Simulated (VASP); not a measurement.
Ba2BiSb2: single point with r2SCAN

Ba2BiSb2:

```xyz
5
Lattice="-2.4087 3.8295 5.0606 2.4087 -3.8295 5.0606 2.4087 3.8295 -5.0606" Properties=species:S:1:pos:R:3 pbc="T T T"
Ba    0.0000    3.8295    2.2271
Ba    2.4087    0.0000    2.8336
Sb    0.0000    1.5491    5.0606
Sb    2.4087    2.2805    0.0000
Bi    0.0000    0.0000    0.0000
```

```json
{"Program": "VASP 6.6.1", "Task": "single point", "Functional": "r2SCAN", "Potentials or basis": "VASP PAW PBE potentials, release 64 (Ba_sv, Sb, Bi_d)", "Cutoff": "520 eV", "k mesh": "6 × 6 × 6", "Occupations": "fermi-dirac, width 0.1 eV", "Spin": "no spin polarisation"}
```

```yaml
Pressure: 0.3 GPa
Largest_force: 0.003 eV/Å
Band_gap_on_the_k_mesh: zero (an odd number of electrons rules out a gap without spin polarisation)
```

Forces on the atoms (eV/Å):
```
Ba   0.000  0.000 -0.001
Ba   0.000  0.000  0.001
Sb   0.000  0.003  0.000
Sb   0.000 -0.003  0.000
Bi   0.000  0.000  0.000
```

Stress tensor (GPa, compression positive):
```
0.28 0.00 0.00
0.00 0.20 0.00
0.00 0.00 0.31
```

Levels at points of the mesh, in eV from the Fermi level:
```csv
k point,band 18,band 19,band 20,band 21,band 22,band 23,band 24,band 25,band 26,band 27
"(0.00, 0.00, 0.00)",-2.19,-1.98,-1.81,-0.97,-0.86,-0.63,0.42,1.15,2.66,2.69
"(0.50, 0.00, 0.00)",-2.47,-2.40,-2.35,-1.58,-0.22,0.38,0.95,1.66,1.92,2.02
"(0.00, 0.50, 0.00)",-3.43,-2.35,-1.72,-1.66,-1.44,1.28,1.85,2.32,2.69,2.98
"(0.50, 0.50, 0.00)",-2.44,-2.22,-1.95,-1.64,-1.59,-0.83,0.91,2.42,2.56,3.41
"(0.50, 0.50, 0.50)",-2.47,-2.43,-1.41,-0.43,-0.27,0.02,0.09,1.21,1.37,2.15
```

Wall time 35 min on 1 thread of Oxide Virtual Turin-like Processor, with other jobs on the host, peak memory 0.5 GiB.

Caveat: the PAW data sets were made with another functional, which shifts forces and pressure a little; spin-orbit coupling is left out, which moves the levels of the heavy elements.
